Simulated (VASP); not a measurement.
Here is a VASP 6.6.1 calculation.

File INCAR:

```
PREC     = Accurate       # precision mode
ENCUT    = 500            # plane-wave cutoff, eV
EDIFF    = 1E-6           # SCF threshold, eV
ISMEAR   = 0              # smearing method
SIGMA    = 0.05           # smearing width, eV
LREAL    = F              # projectors in reciprocal space
LASPH    = T              # aspherical terms in the spheres
NELM     = 120            # most SCF steps
ALGO     = Normal         # electronic algorithm
ISIF     = 2              # what is computed and relaxed
LWAVE    = F              # write WAVECAR
LCHARG   = T              # write CHGCAR
GGA      = PE             # functional
LELF     = T              # ELF
LVHAR    = T            
NBANDS   = 21             # bands
GGA_COMPAT= F
```

File KPOINTS:

```
regular mesh
0
Gamma
  8 8 4
```

Contents of POSCAR:

```
W
1.0
    2.7677845582      0.0000000000      0.0000000000
   -1.3838922791      2.3969717396      0.0000000000
    0.0000000000      0.0000000000      4.9614440460
W
2
Direct
    0.3333333333      0.6666666667      0.7500000000
    0.6666666667      0.3333333333      0.2500000000
```

Potentials or basis: VASP PAW PBE potentials, release 64 (W_sv).

Run with:

```sh
$ cat potpaw_PBE.64/W_sv/POTCAR > POTCAR
$ mpirun -np 1 vasp_std > vasp.out
```

Task: What does it give for the pressure?

Result: 0.6 GPa.

Task: Predict the band gap on the k mesh.

Result: Zero (bands 14 and 15 overlap by 1.67 eV).

Stress tensor (GPa, compression positive):
```
0.80 0.00 0.00
0.00 0.80 0.00
0.00 0.00 0.20
```

Caveat: spin-orbit coupling is left out, which moves the levels of the heavy elements.

Time and hardware: the PBE single point behind this (2 atoms in its input) took 12 s of wall time on one MPI rank of Intel Xeon 8481C. The host was shared with other jobs.
